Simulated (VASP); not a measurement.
**Te2Mo: single point with LDA**

System: Te2Mo, a sheet with vacuum.

```xyz
3
Lattice="3.4669 0.0000 0.0000 -1.7335 3.0024 0.0000 0.0000 0.0000 31.0400" Properties=species:S:1:pos:R:3 pbc="T T T"
Te    1.7335    1.0008    7.0153
Te    1.7335    1.0008   10.6047
Mo    0.0000    2.0016    8.8100
```

```yaml
Program: VASP 6.6.1
Task: single point
Functional: LDA
Potentials_or_basis: VASP PAW LDA potentials, release 64 (Te, Mo_sv)
Cutoff: 400 eV
k_mesh: 12 × 12 × 1
Occupations: gaussian, width 0.03 eV
Spin: no spin polarisation
Dipole_correction: yes
Further_INCAR_settings: ALGO = Normal; EDIFF = 1e-06; NBANDS = 20; NELMDL = -8
```

```
Largest force          : 0.059 eV/Å
Band gap on the k mesh : 1.24 eV
```

Forces in eV/Å, atoms in the order of the input:
```
Te   0.000  0.000 -0.059
Te   0.000  0.000  0.059
Mo   0.000  0.000  0.000
```

Levels at points of the mesh, in eV from the valence-band top:
```tsv
k point	band 10	band 11	band 12	band 13	band 14	band 15	band 16	band 17
(0.00, 0.00, 0.00)	-1.65	-0.82	-0.82	-0.58	3.37	3.37	3.69	3.69
(0.50, 0.00, 0.00)	-2.32	-1.68	-0.76	-0.14	1.58	1.88	3.44	3.93
```

Wall time 3 min on 1 thread of Intel Xeon 8481C, with other jobs on the host, peak memory 0.3 GiB.

Caveat: spin-orbit coupling is left out, which moves the levels of the heavy elements.
